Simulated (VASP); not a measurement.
Set up this calculation in VASP 6.6.1, as the native input.

```yaml
Task: single point
Functional: r2SCAN
Dispersion: D3(BJ)
Potentials_or_basis: VASP PAW PBE potentials, release 64 (Zr_sv, C)
Cutoff: 660 eV
k_mesh: 16 × 16 × 16
Occupations: tetrahedron
Spin: no spin polarisation
Dipole_correction: no
Further_INCAR_settings: ALGO = Normal; EDIFF = 1e-06; NBANDS = 15
```

The system is ZrC.

```xyz
2
Lattice="0.0000 2.3078 2.3078 2.3078 0.0000 2.3078 2.3078 2.3078 0.0000" Properties=species:S:1:pos:R:3 pbc="T T T"
Zr    2.3078    2.3078    2.3078
C     0.0000    0.0000    0.0000
```

These files were run (other wordings do the same):

POSCAR

```
ZrC
1.0
    0.0000000000      2.3077821937      2.3077821937
    2.3077821937      0.0000000000      2.3077821937
    2.3077821937      2.3077821937      0.0000000000
Zr C
1 1
Direct
    0.5000000000      0.5000000000      0.5000000000
    0.0000000000      0.0000000000      0.0000000000
```

INCAR.step1

```
PREC = Accurate ; ENCUT = 660
ISMEAR = -4 ; SIGMA = 0.1
LREAL = False ; LASPH = True
NELM = 120 ; NBANDS = 15
GGA = PE ; ALGO = Normal
EDIFF = 1E-5 ; LWAVE = True
LCHARG = False ; GGA_COMPAT = False
```

INCAR.step2

```
PREC = Accurate ; ENCUT = 660
EDIFF = 1E-6 ; ISMEAR = -4
SIGMA = 0.1 ; LREAL = False
LASPH = True ; NELM = 120
ALGO = Normal ; ISIF = 2
LWAVE = False ; LCHARG = False
METAGGA = R2SCAN ; LMIXTAU = True
IVDW = 12 ; VDW_S6 = 1.0
VDW_S8 = 0.78981345 ; VDW_A1 = 0.49484001
VDW_A2 = 5.73083694 ; NBANDS = 15
ISTART = 1 ; GGA_COMPAT = False
```

KPOINTS

```
regular mesh
0
Gamma
  16 16 16
```

Potentials or basis: VASP PAW PBE potentials, release 64 (Zr_sv, C).

The run is started by

```bash
$ cat potpaw_PBE.64/Zr_sv/POTCAR potpaw_PBE.64/C/POTCAR > POTCAR
$ cp INCAR.step1 INCAR
$ mpirun -np 1 vasp_std > vasp.out
$ cp INCAR.step2 INCAR
$ mpirun -np 1 vasp_std > vasp.out
```

Results of the run:

* Pressure: 13.5 GPa
* Band gap on the k mesh: zero (bands 8 and 9 overlap by 1.34 eV)
* Dispersion energy per atom: -0.201 eV

Caveat: the cell stands under pressure; the PAW data sets were made with another functional, which shifts forces and pressure a little; tetrahedron occupations give inexact forces and stress in metals.

Wall time 4.7 min on 1 thread of Intel(R) Xeon(R) Processor (Emerald Rapids), with other jobs on the host, peak memory 0.23 GiB.
